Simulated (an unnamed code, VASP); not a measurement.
## SiC: VASP beside the unnamed code

```
Si C
1.0
     0.00000    6.18255    0.00000
    -5.35424   -3.09127    0.00000
     0.00000    0.00000   21.10000
Si C
4 4
Direct
  0.16667 0.33333 0.64474
  0.16484 0.83166 0.64471
  0.66550 0.33282 0.64576
  0.66502 0.83349 0.64474
  0.33215 0.16495 0.64631
  0.33218 0.66617 0.64587
  0.83338 0.16735 0.64634
  0.83098 0.66616 0.64631
```

Alike in both runs: task single point; functional PBE; dispersion D3(BJ); k mesh 6 × 6 × 1; occupations gaussian, width 0.04 eV; no spin polarisation.

|  | VASP | unnamed code |
| --- | --- | --- |
| version | VASP 6.6.1 | unnamed code |
| potentials or method | VASP PAW PBE potentials, release 64 (Si, C) | scalar-relativistic, plane waves, PAW |
| plane-wave cutoff (eV) | 520 | 420 |
| valence electrons in the cell | 32 | 32 |

```csv
,VASP,unnamed code,unnamed code less VASP
gap on the k mesh at the Fermi level (eV),2.53,2.54,+0.008
least direct gap on the mesh (eV),2.56,2.57,+0.008
rms of the force components (eV/Å),0.104,0.104,-0.0004
```

Atom by atom the forces differ by 0.001 eV/Å (rms over components).

Cost of the runs:

|  | VASP | unnamed code |
| --- | --- | --- |
| wall time | not given | 7 s |
| run on | 1 core | 4 threads |
| processor | virtual AMD Turin | Intel Xeon 6975P-C (Granite Rapids) |
| launch command | `mpirun -np 1 vasp_std > vasp.out` | `dft run input.yaml --threads 4 --pin off --max-ram 10240MiB --backend cpu --events-out ev --progress --plain --runs-dir out` |

Each run was timed once on a host shared with other jobs, which can slow it. A time includes anything else that the run computed. The unnamed code was a development build.
